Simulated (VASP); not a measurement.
# WC (P-6m2) in VASP: single point with PBE

Aim: the single point of WC with PBE.

Program: VASP 6.6.1. These are calculated values, not measurements. Logs are shortened: lines on timing, memory, paths and dates and some standing lists are left out, and cuts for length are marked.

## (1) The cell of the first run

It takes space group P-6m2 (No. 187, hexagonal). The conventional cell has a = 2.922 Å, b = 2.922 Å, c = 2.847 Å, α = 90.00°, β = 90.00°, γ = 120.00°. W (site symmetry -6m2) has 6 C at 2.21 Å and 8 W at 2.85 to 2.92 Å within 3.0 Å. Within 3.0 Å of C (site symmetry -6m2) lie 6 W at 2.21 Å and 8 C at 2.85 to 2.92 Å.

## (2) Single point, PBE

Input file POSCAR:

```
WC
1.0
    2.9222431135      0.0000000000      0.0000000000
   -1.4611215567      2.5307367724      0.0000000000
    0.0000000000      0.0000000000      2.8465286936
W C
1 1
Direct
    0.0000000000      0.0000000000      0.0000000000
    0.6666666667      0.3333333333      0.5000000000
```

Input file INCAR.step1:

```
SYSTEM = WC
PREC = Accurate ; ENCUT = 1000
EDIFF = 1E-6 ; ISMEAR = 0
SIGMA = 0.1 ; LREAL = .FALSE.
LASPH = .TRUE. ; NELM = 120
ALGO = Normal ; ISIF = 2
LWAVE = .FALSE. ; LCHARG = .TRUE.
LMAXMIX = 4 ; GGA = PE
NBANDS = 16 ; GGA_COMPAT = .FALSE.
NEDOS = 2001 ; LORBIT = 11
```

Input file KPOINTS.step1:

```
Automatic mesh
0
G
  24 24 20
  0 0 0
```

Input file INCAR.step2:

```
SYSTEM = WC
PREC = Accurate ; ENCUT = 1000
EDIFF = 1E-6 ; ISMEAR = -5
SIGMA = 0.1 ; LREAL = .FALSE.
LASPH = .TRUE. ; NELM = 120
ALGO = Normal ; ISIF = 2
LWAVE = .FALSE. ; LCHARG = .FALSE.
LMAXMIX = 4 ; GGA = PE
LORBIT = 11 ; NEDOS = 1001
ICHARG = 11 ; GGA_COMPAT = .FALSE.
```

Input file KPOINTS.step2:

```
Automatic mesh
0
G
  36 36 30
  0 0 0
```

Potentials or basis: VASP PAW PBE potentials, release 64 (W_sv, C_h).

Launch:

```console
$ cat potpaw_PBE.64/W_sv/POTCAR potpaw_PBE.64/C_h/POTCAR > POTCAR
$ cp INCAR.step1 INCAR
$ cp KPOINTS.step1 KPOINTS
$ mpirun -np 1 vasp_std > vasp.out
$ cp INCAR.step2 INCAR
$ cp KPOINTS.step2 KPOINTS
$ mpirun -np 1 vasp_std > vasp.out
```

OUTCAR:

```text
SYSTEM = WC
   PREC = Accurate
   ENCUT = 1000
   EDIFF = 1E-6
   ISMEAR = -5
   LREAL = .FALSE.
   LASPH = .TRUE.
   NELM = 120
   ISIF = 2
   GGA = PE
   LORBIT = 11
   ICHARG = 11

 ion  position               nearest neighbor table
   1  0.000  0.000  0.000-   2 2.21   2 2.21   2 2.21   2 2.21   2 2.21   2 2.21
   2  0.667  0.333  0.500-   1 2.21   1 2.21   1 2.21   1 2.21   1 2.21   1 2.21

  LATTYP: Found a hexagonal cell.
 ALAT       =     2.9222431135
 C/A-ratio  =     0.9740903077

  Lattice vectors:

 A1 = (   2.9222431135,   0.0000000000,   0.0000000000)
 A2 = (  -1.4611215567,   2.5307367724,   0.0000000000)
 A3 = (   0.0000000000,   0.0000000000,   2.8465286936)

Analysis of symmetry for initial positions (statically):
=====================================================================
 Subroutine PRICEL returns:
 Original cell was already a primitive cell.

 Routine SETGRP: Setting up the symmetry group for a
 hexagonal supercell.

 Subroutine GETGRP returns: Found 12 space group operations
 (whereof 12 operations were pure point group operations)
 out of a pool of 24 trial point group operations.

The static configuration has the point symmetry D_3h.

Analysis of symmetry for dynamics (positions and initial velocities):
=====================================================================
 Subroutine PRICEL returns:
 Original cell was already a primitive cell.

 Routine SETGRP: Setting up the symmetry group for a
 hexagonal supercell.

 Subroutine GETGRP returns: Found 12 space group operations
 (whereof 12 operations were pure point group operations)
 out of a pool of 24 trial point group operations.

The dynamic configuration has the point symmetry D_3h.

 Subroutine INISYM returns: Found 12 space group operations
 (whereof 12 operations are pure point group operations),
 and found     1 'primitive' translations

----------------------------------------------------------------------------------------

                                     Primitive cell

  volume of cell :      21.0513

  direct lattice vectors                    reciprocal lattice vectors
     2.922243113  0.000000000  0.000000000     0.342202877  0.197570923  0.000000000
    -1.461121557  2.530736772  0.000000000     0.000000000  0.395141846  0.000000000
     0.000000000  0.000000000  2.846528694     0.000000000  0.000000000  0.351305083

  length of vectors
     2.922243113  2.922243114  2.846528694     0.395141846  0.395141846  0.351305083

  position of ions in fractional coordinates (direct lattice)
     0.000000000  0.000000000  0.000000000
     0.666666667  0.333333333  0.500000000
[... 98 lines left out ...]
     AMIX     =   0.40;   BMIX     =  1.00
     AMIX_MAG =   1.60;   BMIX_MAG =  1.00
  volume/ion in A,a.u.               =      10.53        71.03
  Fermi-wavevector in a.u.,A,eV,Ry     =   1.553839  2.936330 32.850122  2.414416
  Thomas-Fermi vector in A             =   2.658012
   LORBIT       =     11    0 simple, 1 ext, 2 COOP (PROOUT), +10 PAW based schemes
   GGA     = PE    functional components
   LHFCALC =     F    Hartree Fock is set to
   AEXX    =    0.0000 exact exchange contribution
   IVDW    =     0    specifies the selected vdW correction
   LEPSILON=     F    determine dielectric tensor
   LRPA    =     F    only Hartree local field effects (RPA)
 non-spin polarized calculation
 Fermi weights with tetrahedron method with Bloechl corrections
  energy-cutoff  :     1000.00
  volume of cell :       21.05
 maximum number of plane-waves:      1547

 number of electron      18.0000000 magnetization

 Free energy of the ion-electron system (eV)
  ---------------------------------------------------
  ext. energy  EPLUGINS =         0.00000000
  ---------------------------------------------------
  free energy    TOTEN  =       -22.45557301 eV

  energy without entropy =      -22.45557301  energy(sigma->0) =      -22.45557301

 E-fermi :  11.1870     XC(G=0): -13.7542

 val. band max:       11.2244809606   @ k =   0.3333   0.2222   0.0000
 cond. band min:      11.1841181270   @ k =   0.0833   0.0556   0.3667
 fundamental gap:     -0.0403628336
 Fermi energy:        11.1869946375

 k-point     1 :       0.0000    0.0000    0.0000
  band No.  band energies     occupation
      1     -62.8331      2.00000
      2     -26.8096      2.00000
      3     -26.7189      2.00000
      4     -26.7189      2.00000
      5      -3.1386      2.00000
      6       6.9730      2.00000
      7       7.9159      2.00000
      8       7.9159      2.00000
      9      11.3050      0.00000
     10      14.3735      0.00000
     11      14.3735      0.00000
     12      16.7537      0.00000
     13      16.7537      0.00000
[... 354 lines left out ...]
  band No.  band energies     occupation
      1     -62.8213      2.00000
      2     -26.8930      2.00000
      3     -26.7870      2.00000
      4     -26.7596      2.00000
      5      -2.5458      2.00000
      6       6.6944      2.00000
      7       7.6535      2.00000
      8       8.4649      2.00000
      9       9.9799      2.00000
     10      14.1612      0.00000
     11      15.6867      0.00000
     12      15.8785      0.00000
     13      16.3670      0.00000

 [... further k-points ...]

------------------------ aborting loop because EDIFF is reached ----------------------------------------

  FORCE on cell =-STRESS in cart. coord.  units (eV):
  Direction    XX          YY          ZZ          XY          YZ          ZX
  --------------------------------------------------------------------------------------
  -------------------------------------------------------------------------------------
  Total        0.1169297      0.1169297      0.1515585      0.0000000      0.0000000      0.0000000
  in kB        8.8993133      8.8993133     11.5348503      0.0000000      0.0000000      0.0000000
  external PRESSURE =       9.7778256 kB  Pullay stress =       0.0000000 kB

 VOLUME and BASIS-vectors are now :
 -----------------------------------------------------------------------------
  energy-cutoff  :     1000.00
  volume of cell :       21.05
      direct lattice vectors                 reciprocal lattice vectors
     2.922243113  0.000000000  0.000000000     0.342202877  0.197570923  0.000000000
    -1.461121557  2.530736772  0.000000000     0.000000000  0.395141846  0.000000000
     0.000000000  0.000000000  2.846528694     0.000000000  0.000000000  0.351305083

 POSITION                                       TOTAL-FORCE (eV/Angst)
 -----------------------------------------------------------------------------------
      0.00000      0.00000      0.00000         0.000000      0.000000      0.000000
      1.46112      0.84358      1.42326         0.000000     -0.000000      0.000000
 -----------------------------------------------------------------------------------
    total drift:                               -0.000003      0.000002     -0.000000

  FREE ENERGIE OF THE ION-ELECTRON SYSTEM (eV)
  ---------------------------------------------------
  free  energy   TOTEN  =       -22.4555730107 eV

  energy  without entropy=      -22.4555730107  energy(sigma->0) =      -22.45557301

 total charge

# of ion       s       p       d       tot
------------------------------------------
    1        2.345   6.415   3.379  12.138
    2        0.467   0.928   0.000   1.395
--------------------------------------------------
tot          2.811   7.343   3.379  13.533
```

OUTCAR.step1:

```text
SYSTEM = WC
   PREC = Accurate
   ENCUT = 1000
   EDIFF = 1E-6
   ISMEAR = 0
   LREAL = .FALSE.
   LASPH = .TRUE.
   NELM = 120
   ISIF = 2
   GGA = PE
   LORBIT = 11
[... 678 lines left out ...]
    total drift:                               -0.000000      0.000000      0.000000

  FREE ENERGIE OF THE ION-ELECTRON SYSTEM (eV)
  ---------------------------------------------------
  free  energy   TOTEN  =       -22.4563379017 eV

  energy  without entropy=      -22.4549690181  energy(sigma->0) =      -22.45565346

 total charge

# of ion       s       p       d       tot
------------------------------------------
    1        2.345   6.414   3.380  12.139
    2        0.467   0.928   0.000   1.395
--------------------------------------------------
tot          2.811   7.343   3.380  13.534
```

Run time: 9.9 min. Hardware: 1 thread of AMD EPYC 9R45 (Zen 5), shared host; peak memory 1.6 GiB.

Results:

```yaml
Valence_electrons_inside_the_program's_atomic_spheres: W 12.14; C 1.40
```

Levels at points of the mesh, in eV from the Fermi level:
```
           k point  band 7  band 8  band 9  band 10  band 11  band 12
(0.00, 0.00, 0.00)   -3.27   -3.27    0.12     3.19     3.19     5.57
(0.50, 0.00, 0.00)   -3.52   -3.49   -0.46     2.32     4.45     4.79
(0.00, 0.00, 0.50)   -1.98   -1.98   -0.55    -0.55     3.66     4.49
(0.50, 0.00, 0.50)   -4.24   -4.14    0.28     4.34     5.22     6.52
```

Caveat: spin-orbit coupling is left out, which moves the levels of the heavy elements.
